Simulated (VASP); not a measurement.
Write the native input for VASP 6.6.1 that does the following.

| Item | Value |
| --- | --- |
| Task | single point |
| Functional | PBE |
| Potentials or basis | VASP PAW PBE potentials, release 64 (Ho, Au, F) |
| Cutoff | 600 eV |
| k mesh | 3 × 3 × 2 |
| Occupations | gaussian, width 0.15 eV |
| Spin | no spin polarisation |
| Dipole correction | no |
| Further INCAR settings | ALGO = Normal; EDIFF = 1e-06; NBANDS = 39 |

The structure of HoAuF4 lies in POSCAR:

```
HoAuF4
1.0
    3.9265589543      0.0000000000      0.0000000000
    0.0000000000      3.9265589543      0.0000000000
    0.0000000000      0.0000000000      6.6919042468
Ho Au F
1 1 4
Direct
    0.5000000000      0.5000000000      0.5000000000
    0.5000000000      0.5000000000      0.0000000000
    0.0000000000      0.5000000000      0.0000000000
    0.5000000000      0.0000000000      0.0000000000
    0.0000000000      0.0000000000      0.3293520259
    0.0000000000      0.0000000000      0.6706479741
```

The cell was generated, and may not be a known phase.

These files were run (other wordings do the same):

INCAR

```
SYSTEM = HoAuF4
  ALGO = Normal
  EDIFF = 1E-6
  ENCUT = 600
  GGA = PE
  GGA_COMPAT = .False.
  ISIF = 2
  ISMEAR = 0
  LASPH = .True.
  LCHARG = .False.
  LMAXMIX = 6
  LREAL = .False.
  LWAVE = .False.
  NBANDS = 39
  NELM = 200
  PREC = Accurate
  SIGMA = 0.15
```

KPOINTS

```
k-points
0
Gamma
  3 3 2
  0 0 0
```

Potentials or basis: VASP PAW PBE potentials, release 64 (Ho, Au, F).

Command:

```sh
$ cat potpaw_PBE.64/Ho/POTCAR potpaw_PBE.64/Au/POTCAR potpaw_PBE.64/F/POTCAR > POTCAR
$ mpirun -np 1 vasp_std > vasp.out
```

It gave:

* Pressure: 3.1 GPa
* Largest force: 0.276 eV/Å
* Band gap on the k mesh: zero (bands 30 and 31 overlap by 0.02 eV)

Caveat: the k points lie up to 0.53 Å⁻¹ apart; spin-orbit coupling is left out, which moves the levels of the heavy elements; the run has no spin polarisation; semilocal functionals describe open f shells poorly, which spoils levels, moments and volumes.

Wall time 7.4 min on 1 thread of Intel Xeon 8481C, with other jobs on the host, peak memory 0.25 GiB.
